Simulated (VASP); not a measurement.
## WC3: single point with PBE

The system is WC3.

```
W C
1.0
     4.07226    0.00000    0.00000
     0.00000    4.07226    0.00000
     0.00000    0.00000    4.07226
W C
2 6
Cartesian
  0.0000 0.0000 0.0000
  2.0361 2.0361 2.0361
  0.0000 2.0361 1.0181
  0.0000 2.0361 3.0542
  1.0181 0.0000 2.0361
  3.0542 0.0000 2.0361
  2.0361 3.0542 0.0000
  2.0361 1.0181 0.0000
```

```
Program             : VASP 6.6.1
Task                : single point
Functional          : PBE
Potentials or basis : VASP PAW PBE potentials, release 64 (W_sv, C)
Cutoff              : 600 eV
k mesh              : 4 × 4 × 4
Occupations         : gaussian, width 0.1 eV
Spin                : no spin polarisation
```

```
Pressure               : 0.4 GPa
Band gap on the k mesh : zero (bands 26 and 27 overlap by 1.05 eV)
```

Levels at points of the mesh, in eV from the Fermi level:
```csv
k point,band 22,band 23,band 24,band 25,band 26,band 27,band 28,band 29,band 30,band 31
"(0.00, 0.00, 0.00)",-3.68,-3.68,-1.52,-1.52,-1.52,1.12,1.12,1.12,4.43,4.43
"(0.50, 0.00, 0.00)",-3.66,-0.44,-0.44,0.20,0.20,1.88,1.88,2.03,2.03,2.81
"(0.50, 0.50, 0.00)",-2.80,-0.60,-0.47,-0.47,-0.26,1.02,1.18,1.53,1.98,2.72
"(0.50, 0.50, 0.50)",-0.97,-0.97,-0.97,-0.97,-0.97,0.38,0.38,0.38,0.38,0.38
```

It took 28 s on 1 thread of Intel(R) Xeon(R) Processor (Emerald Rapids), on a shared host, peak memory 0.21 GiB.

Caveat: the k points lie up to 0.39 Å⁻¹ apart, too coarse for converged energies and pressures of a metal; spin-orbit coupling is left out, which moves the levels of the heavy elements.
